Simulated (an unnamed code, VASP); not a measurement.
## Co in VASP and in the unnamed code

```
CELL_PARAMETERS angstrom
-1.36730 1.36730 1.36730
1.36730 -1.36730 1.36730
1.36730 1.36730 -1.36730
ATOMIC_POSITIONS crystal
Co 0.00000 0.00000 0.00000
```

Alike in both runs: task single point; functional PBE; k mesh 18 × 18 × 18; occupations fermi-dirac, width 0.05 eV; collinear spin.

```csv
,VASP,unnamed code
version,VASP 6.6.1,unnamed code
potentials or method,"VASP PAW PBE potentials, release 64 (Co_sv)","plane waves (420 eV) with PAW, scalar-relativistic"
plane-wave cutoff (eV),690,420
valence electrons in the cell,17,17
```

```tsv
	VASP	unnamed code	unnamed code less VASP
pressure (GPa)	18.6	20.1	+1.42
net moment per atom (μB)	1.69	1.69	+0.001
size of the moment on the site where the two differ most (μB)	1.74	1.75	+0.009
```

Site moments also hang on the region over which each program counts them. With one functional, cell and mesh, what is left measures potentials, basis and numerics.

Cost of the runs:

- unnamed code: 9.9 s of wall time on 1 thread of an Intel Xeon Platinum 8259CL (Skylake/Cascade Lake), started by `dft run input.yaml --threads 1 --pin off --max-ram 3584MiB --backend cpu --events-out ev --progress --plain --runs-dir out`.

Each run was timed once on a host shared with other jobs, which can slow it. A run may also have computed things that aren't shown. The unnamed code was a development build.
